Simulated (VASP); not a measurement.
Wanted: the native input for a VASP 6.6.1 run.

```yaml
Task: relaxation of volume and atoms at fixed shape
Functional: PBEsol
Potentials_or_basis: VASP PAW PBE potentials, release 64 (Pd)
Cutoff: 600 eV
k_mesh: 18 × 18 × 18
Occupations: methfessel-paxton, width 0.1 eV
Spin: no spin polarisation
Dipole_correction: no
Further_INCAR_settings: ALGO = Normal; EDIFF = 1e-06; IBRION = 2; EDIFFG = -0.01; NSW = 50; ISIF = 8
```

The structure of Pd lies in POSCAR:

```
Pd
1.0
    0.0000000000      1.9465000000      1.9465000000
    1.9465000000      0.0000000000      1.9465000000
    1.9465000000      1.9465000000      0.0000000000
Pd
1
Direct
    0.0000000000      0.0000000000      0.0000000000
```

These files were run (other wordings do the same):

INCAR

```
SYSTEM = Pd
PREC     = Accurate       ! precision mode
ENCUT    = 600            ! plane-wave cutoff, eV
EDIFF    = 1E-6           ! SCF threshold, eV
ISMEAR   = 1              ! smearing method
SIGMA    = 0.1            ! smearing width, eV
LREAL    = .False.        ! projectors in reciprocal space
LASPH    = .True.         ! aspherical terms in the spheres
NELM     = 80             ! most SCF steps
ALGO     = Normal         ! electronic algorithm
ISIF     = 8              ! what is computed and relaxed
LWAVE    = .False.        ! write WAVECAR
LCHARG   = .False.        ! write CHGCAR
GGA      = PS             ! functional
IBRION   = 2              ! ionic algorithm
NSW      = 50             ! ionic steps
EDIFFG   = -0.01          ! ionic threshold
```

KPOINTS

```
regular mesh
0
Gamma
  18 18 18
  0 0 0
```

Potentials or basis: VASP PAW PBE potentials, release 64 (Pd).

Run with:

```sh
$ cat potpaw_PBE.64/Pd/POTCAR > POTCAR
$ mpirun -np 1 vasp_std > vasp.out
```

It gave:

| Quantity | Value |
| --- | --- |
| Relaxed volume | 14.51 Å³/atom |
| Relaxed cell | a = 2.738 Å, b = 2.738 Å, c = 2.738 Å, α = 60.00°, β = 60.00°, γ = 60.00° |
| Space group after relaxing (to 0.1 Å) | Fm-3m (No. 225) |
| Energy gained by relaxing | 2.4 meV/atom |
| Ionic steps | 3 |
| Pressure after relaxing | 0.0 GPa |
| Band gap on the k mesh | zero (bands 5 and 6 overlap by 1.63 eV) |

Caveat: the PAW data sets were made with another functional, which shifts forces and pressure a little.

Run time: 49 s on 1 thread of Intel(R) Xeon(R) 6975P-C (Granite Rapids), with other jobs on the host, peak memory 0.18 GiB.
